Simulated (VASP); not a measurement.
# GaSb (F-43m) in VASP: single point with PBE-based screened hybrid with 5 % exact exchange

Aim: the single point of GaSb with PBE-based screened hybrid with 5 % exact exchange.

Program: VASP 6.6.1. These are calculated values, not measurements. Logs are shortened: lines on timing, memory, paths and dates and some standing lists are left out, and cuts for length are marked.

### Step 1. The cell of the first run

The structure is cubic, space group F-43m (No. 216). Conventional cell: a = 6.118 Å, b = 6.118 Å, c = 6.118 Å, α = 90.00°, β = 90.00°, γ = 90.00°. Within 3.5 Å of Ga (site symmetry -43m) lie 4 Sb at 2.65 Å. Sb (site symmetry -43m) has 4 Ga at 2.65 Å within 3.5 Å.

### Step 2. Single point, PBE-based screened hybrid with 5 % exact exchange

Contents of POSCAR:

```
GaSb
1.0
    0.0000000000      3.0590000000      3.0590000000
    3.0590000000      0.0000000000      3.0590000000
    3.0590000000      3.0590000000      0.0000000000
Ga Sb
1 1
Direct
    0.0000000000      0.0000000000      0.0000000000
    0.7500000000      0.7500000000      0.7500000000
```

Contents of INCAR.step1:

```
PREC     = Accurate       # precision mode
ENCUT    = 400            # plane-wave cutoff, eV
EDIFF    = 1E-5           # SCF threshold, eV
ISMEAR   = 0              # smearing method
SIGMA    = 0.01           # smearing width, eV
LREAL    = F              # projectors in reciprocal space
LASPH    = T              # aspherical terms in the spheres
NELM     = 120            # most SCF steps
ALGO     = Normal         # electronic algorithm
ISIF     = 2              # what is computed and relaxed
LWAVE    = T              # write WAVECAR
GGA      = PE             # functional
NBANDS   = 16             # bands
GGA_COMPAT= F
```

Contents of INCAR.step2:

```
PREC     = Accurate       # precision mode
ENCUT    = 400            # plane-wave cutoff, eV
EDIFF    = 1E-6           # SCF threshold, eV
ISMEAR   = 0              # smearing method
SIGMA    = 0.01           # smearing width, eV
LREAL    = F              # projectors in reciprocal space
LASPH    = T              # aspherical terms in the spheres
NELM     = 120            # most SCF steps
ALGO     = Normal         # electronic algorithm
ISIF     = 2              # what is computed and relaxed
LWAVE    = F              # write WAVECAR
LCHARG   = T              # write CHGCAR
GGA      = PE             # functional
LHFCALC  = T              # exact exchange
AEXX     = 0.05           # exact-exchange fraction
HFSCREEN = 0.20786987370883472 # screening, 1/A
PRECFOCK = Normal       
LELF     = T              # ELF
LVHAR    = T            
ISTART   = 1            
NBANDS   = 16             # bands
GGA_COMPAT= F
```

Contents of KPOINTS:

```
regular mesh
0
Gamma
  4 4 4
```

Potentials or basis: VASP PAW PBE potentials, release 64 (Ga_d, Sb).

Launch:

```bash
> cat potpaw_PBE.64/Ga_d/POTCAR potpaw_PBE.64/Sb/POTCAR > POTCAR
> cp INCAR.step1 INCAR
> mpirun -np 1 vasp_std > vasp.out
> cp INCAR.step2 INCAR
> mpirun -np 1 vasp_std > vasp.out
```

OUTCAR:

```text
PREC = Accurate
   ENCUT = 400
   EDIFF = 1E-6
   ISMEAR = 0
   LREAL = F
   LASPH = T
   NELM = 120
   ISIF = 2
   GGA = PE
   LHFCALC = T
   AEXX = 0.05
   HFSCREEN = 0.20786987370883472
   PRECFOCK = Normal
   ISTART = 1

 ion  position               nearest neighbor table
   1  0.000  0.000  0.000-   2 2.65   2 2.65   2 2.65   2 2.65
   2  0.750  0.750  0.750-   1 2.65   1 2.65   1 2.65   1 2.65

  LATTYP: Found a face centered cubic cell.
 ALAT       =     6.1180000000

  Lattice vectors:

 A1 = (   0.0000000000,   3.0590000000,   3.0590000000)
 A2 = (   3.0590000000,   0.0000000000,   3.0590000000)
 A3 = (   3.0590000000,   3.0590000000,   0.0000000000)

Analysis of symmetry for initial positions (statically):
=====================================================================
 Subroutine PRICEL returns:
 Original cell was already a primitive cell.

 Routine SETGRP: Setting up the symmetry group for a
 face centered cubic supercell.

 Subroutine GETGRP returns: Found 24 space group operations
 (whereof 24 operations were pure point group operations)
 out of a pool of 48 trial point group operations.

The static configuration has the point symmetry T_d .

Analysis of symmetry for dynamics (positions and initial velocities):
=====================================================================
 Subroutine PRICEL returns:
 Original cell was already a primitive cell.

 Routine SETGRP: Setting up the symmetry group for a
 face centered cubic supercell.

 Subroutine GETGRP returns: Found 24 space group operations
 (whereof 24 operations were pure point group operations)
 out of a pool of 48 trial point group operations.

The dynamic configuration has the point symmetry T_d .

 Subroutine INISYM returns: Found 24 space group operations
 (whereof 24 operations are pure point group operations),
 and found     1 'primitive' translations

----------------------------------------------------------------------------------------

                                     Primitive cell

  volume of cell :      57.2491

  direct lattice vectors                    reciprocal lattice vectors
     0.000000000  3.059000000  3.059000000    -0.163452109  0.163452109  0.163452109
     3.059000000  0.000000000  3.059000000     0.163452109 -0.163452109  0.163452109
     3.059000000  3.059000000  0.000000000     0.163452109  0.163452109 -0.163452109

  length of vectors
     4.326079287  4.326079287  4.326079287     0.283107357  0.283107357  0.283107357

  position of ions in fractional coordinates (direct lattice)
     0.000000000  0.000000000  0.000000000
     0.750000000  0.750000000  0.750000000

  ion indices of the primitive-cell ions
   primitive index   ion index
                 1           1
                 2           2

----------------------------------------------------------------------------------------

 KPOINTS: regular mesh

Automatic generation of k-mesh.
 Grid dimensions read from file:
 generate k-points for:    4    4    4

 Generating k-lattice:

  Cartesian coordinates                     Fractional coordinates (reciprocal lattice)
    -0.040863027  0.040863027  0.040863027     0.250000000  0.000000000  0.000000000
     0.040863027 -0.040863027  0.040863027     0.000000000  0.250000000  0.000000000
     0.040863027  0.040863027 -0.040863027     0.000000000  0.000000000  0.250000000

  Length of vectors
     0.070776839  0.070776839  0.070776839

  Shift w.r.t. Gamma in fractional coordinates (k-lattice)
     0.000000000  0.000000000  0.000000000

 Subroutine IBZKPT returns following result:
 ===========================================

 Found      8 irreducible k-points:

 Following reciprocal coordinates:
            Coordinates               Weight
  0.000000  0.000000  0.000000      1.000000
  0.250000  0.000000  0.000000      8.000000
  0.500000  0.000000  0.000000      4.000000
  0.250000  0.250000  0.000000      6.000000
  0.500000  0.250000  0.000000     24.000000
 -0.250000  0.250000  0.000000     12.000000
  0.500000  0.500000  0.000000      3.000000
 -0.250000  0.500000  0.250000      6.000000
   k-points           NKPTS =      8   k-points in BZ     NKDIM =     64   number of bands    NBANDS=     16
   number of dos      NEDOS =    301   number of ions     NIONS =      2
   total plane-waves  NPLWV =  21952
   dimension x,y,z NGX =    28 NGY =   28 NGZ =   28
   dimension x,y,z NGXF=    56 NGYF=   56 NGZF=   56
   ions per type =               1   1
   NGX,Y,Z   is equivalent  to a cutoff of  10.76, 10.76, 10.76 a.u.
   NGXF,Y,Z  is equivalent  to a cutoff of  21.52, 21.52, 21.52 a.u.
 SYSTEM =  unknown system
   PREC   = accura    normal or accurate (medium, high low for compatibility)
   ISTART =      1    job   : 0-new  1-cont  2-samecut
   ICHARG =      0    charge: 1-file 2-atom 10-const
   ISPIN  =      1    spin polarized calculation?
   LNONCOLLINEAR =      F non collinear calculations
   LSORBIT =      F    spin-orbit coupling
   LASPH  =      T    aspherical Exc in radial PAW
   ENCUT  =  400.0 eV  29.40 Ry    5.42 a.u.   7.05  7.05  7.05*2*pi/ulx,y,z
   NELM   =    120;   NELMIN=  2; NELMDL=  0     # of ELM steps
   EDIFF  = 0.1E-05   stopping-criterion for ELM
   LREAL  =      F    real-space projection
   EDIFFG = 0.1E-04   stopping-criterion for IOM
   NSW    =      0    number of steps for IOM
   IBRION =     -1    ionic relax: 0-MD 1-quasi-New 2-CG
   NFREE  =      0    steps in history (QN), initial steepest desc. (CG)
   ISIF   =      2    stress and relaxation
   ISYM   =      3    0-nonsym 1-usesym 2-fastsym
   POTIM  = 0.5000    time-step for ionic-motion
   TEBEG  =    0.0;   TEEND  =   0.0 temperature during run
   PSTRESS=    0.0 pullay stress
   NELECT =      18.0000    total number of electrons
   NUPDOWN=      -1.0000    fix difference up-down
   EMIN   =  10.00;   EMAX   =-10.00  energy-range for DOS
   EFERMI =   0.00;   METHOD = LEGACY
   ISMEAR =     0;   SIGMA  =   0.01  broadening in eV -4-tet -1-fermi 0-gaus
   EFERMI_NEDOS =   21; number of points for ismear=-14 and -15
   IALGO  =     38    algorithm
   IMIX   =      1    mixing-type and parameters
     AMIX     =   0.40;   BMIX     =  1.00
     AMIX_MAG =   1.60;   BMIX_MAG =  1.00
  volume/ion in A,a.u.               =      28.62       193.17
  Fermi-wavevector in a.u.,A,eV,Ry     =   1.113208  2.103657 16.860766  1.239231
  Thomas-Fermi vector in A             =   2.249790
   LORBIT       =      0    0 simple, 1 ext, 2 COOP (PROOUT), +10 PAW based schemes
   GGA     = PE    functional components
   LHFCALC =     T    Hartree Fock is set to
   PRECFOCK=normal    Normal, Fast or Accurate (Low or Medium for compatibility)
   ENCUT4O =  -1.0   cutoff for four orbital integrals eV
   NKREDX  =     1    reduce k-point grid by
   NKREDY  =     1    reduce k-point grid by
   NKREDZ  =     1    reduce k-point grid by
   AEXX    =    0.0500 exact exchange contribution
   HFSCREEN=    0.2079 screening length (either q_TF or 0.3 A-1)
   HFSCREENC=   0.2079 screening length for correlation (either q_TF or 0.3 A-1)
   ENCUTFOCK=  -1.0 apply spherical cutoff to Coloumb kernel
   IVDW    =     0    specifies the selected vdW correction
   LEPSILON=     F    determine dielectric tensor
   LRPA    =     F    only Hartree local field effects (RPA)
 non-spin polarized calculation
 Gauss-broadening in eV      SIGMA  =   0.01
  energy-cutoff  :      400.00
  volume of cell :       57.25
 maximum number of plane-waves:      1056
  NGX = 24; NGY = 24; NGZ = 24

 number of electron      18.0000013 magnetization

 Free energy of the ion-electron system (eV)
  ---------------------------------------------------
  ext. energy  EPLUGINS =         0.00000000
  ---------------------------------------------------
  free energy    TOTEN  =        -7.43585975 eV

  energy without entropy =       -7.43585975  energy(sigma->0) =       -7.43585975

 E-fermi :   4.9441     XC(G=0):  -8.7598

 val. band max:        4.8344741699   @ k =   0.0000   0.0000   0.0000
 cond. band min:       5.0198914481   @ k =   0.0000   0.0000   0.0000
 fundamental gap:      0.1854172783
 Fermi energy:         4.9440841994

 k-point     1 :       0.0000    0.0000    0.0000
  band No.  band energies     occupation
      1     -10.7615      2.00000
      2     -10.7615      2.00000
      3     -10.7615      2.00000
      4     -10.7123      2.00000
      5     -10.7123      2.00000
      6      -6.8643      2.00000
[... 8 lines left out ...]
     15      13.5737      0.00000
     16      13.5737      0.00000

 k-point     2 :       0.2500    0.0000    0.0000
  band No.  band energies     occupation
      1     -10.7740      2.00000
      2     -10.7557      2.00000
      3     -10.7557      2.00000
      4     -10.7127      2.00000
      5     -10.7127      2.00000
      6      -6.2358      2.00000
[... 8 lines left out ...]
     15      12.5619      0.00000
     16      12.5619      0.00000

 k-point     3 :       0.5000    0.0000    0.0000
  band No.  band energies     occupation
      1     -10.7864      2.00000
      2     -10.7511      2.00000
      3     -10.7511      2.00000
      4     -10.7123      2.00000
      5     -10.7123      2.00000
      6      -5.2010      2.00000
[... 8 lines left out ...]
     15      14.9232      0.00000
     16      14.9232      0.00000

 k-point     4 :       0.2500    0.2500    0.0000
  band No.  band energies     occupation
      1     -10.7833      2.00000
      2     -10.7498      2.00000
      3     -10.7498      2.00000
      4     -10.7174      2.00000
      5     -10.7103      2.00000
      6      -6.0113      2.00000
[... 8 lines left out ...]
     15      14.1289      0.00000
     16      14.3863      0.00000

 k-point     5 :       0.5000    0.2500    0.0000
  band No.  band energies     occupation
      1     -10.7932      2.00000
      2     -10.7457      2.00000
      3     -10.7440      2.00000
      4     -10.7179      2.00000
      5     -10.7108      2.00000
      6      -4.8908      2.00000
[... 8 lines left out ...]
     15      15.0896      0.00000
     16      15.4789      0.00000

 k-point     6 :      -0.2500    0.2500    0.0000
  band No.  band energies     occupation
      1     -10.7866      2.00000
      2     -10.7493      2.00000
      3     -10.7489      2.00000
      4     -10.7141      2.00000
      5     -10.7133      2.00000
      6      -5.3248      2.00000
[... 8 lines left out ...]
     15      13.6173      0.00000
     16      15.6317      0.00000

 k-point     7 :       0.5000    0.5000    0.0000
  band No.  band energies     occupation
      1     -10.8029      2.00000
      2     -10.7377      2.00000
      3     -10.7377      2.00000
      4     -10.7237      2.00000
      5     -10.7084      2.00000
      6      -4.3444      2.00000
[... 8 lines left out ...]
     15      15.8880      0.00000
     16      16.3180      0.00000

 k-point     8 :      -0.2500    0.5000    0.2500
  band No.  band energies     occupation
      1     -10.7965      2.00000
      2     -10.7453      2.00000
      3     -10.7394      2.00000
      4     -10.7182      2.00000
      5     -10.7121      2.00000
      6      -4.2989      2.00000
[... 8 lines left out ...]
     15      15.0636      0.00000
     16      16.4449      0.00000

------------------------ aborting loop because EDIFF is reached ----------------------------------------

  FORCE on cell =-STRESS in cart. coord.  units (eV):
  Direction    XX          YY          ZZ          XY          YZ          ZX
  --------------------------------------------------------------------------------------
  -------------------------------------------------------------------------------------
  Total        0.7542145      0.7542145      0.7542145     -0.0000000      0.0000000     -0.0000000
  in kB       21.1075102     21.1075102     21.1075102     -0.0000000      0.0000000     -0.0000000
  external PRESSURE =      21.1075102 kB  Pullay stress =       0.0000000 kB

 VOLUME and BASIS-vectors are now :
 -----------------------------------------------------------------------------
  energy-cutoff  :      400.00
  volume of cell :       57.25
      direct lattice vectors                 reciprocal lattice vectors
     0.000000000  3.059000000  3.059000000    -0.163452109  0.163452109  0.163452109
     3.059000000  0.000000000  3.059000000     0.163452109 -0.163452109  0.163452109
     3.059000000  3.059000000  0.000000000     0.163452109  0.163452109 -0.163452109

 POSITION                                       TOTAL-FORCE (eV/Angst)
 -----------------------------------------------------------------------------------
      0.00000      0.00000      0.00000        -0.000000      0.000000      0.000000
      4.58850      4.58850      4.58850         0.000000     -0.000000     -0.000000
 -----------------------------------------------------------------------------------
    total drift:                               -0.000067     -0.000065     -0.000044

  FREE ENERGIE OF THE ION-ELECTRON SYSTEM (eV)
  ---------------------------------------------------
  free  energy   TOTEN  =        -7.4358597452 eV

  energy  without entropy=       -7.4358597452  energy(sigma->0) =       -7.43585975
```

Run time: 4.1 min. Hardware: 1 thread of Intel Xeon Platinum 8259CL at 2.50GHz (Skylake/Cascade Lake), shared host; peak memory 0.28 GiB.

Results:

```
Free energy            : -7.4359 eV
Pressure               : 2.1 GPa
Band gap on the k mesh : 0.19 eV
```

Caveat: the k points lie up to 0.44 Å⁻¹ apart; the PAW data sets were made with another functional, which shifts forces and pressure a little; spin-orbit coupling is left out, which moves the levels of the heavy elements.
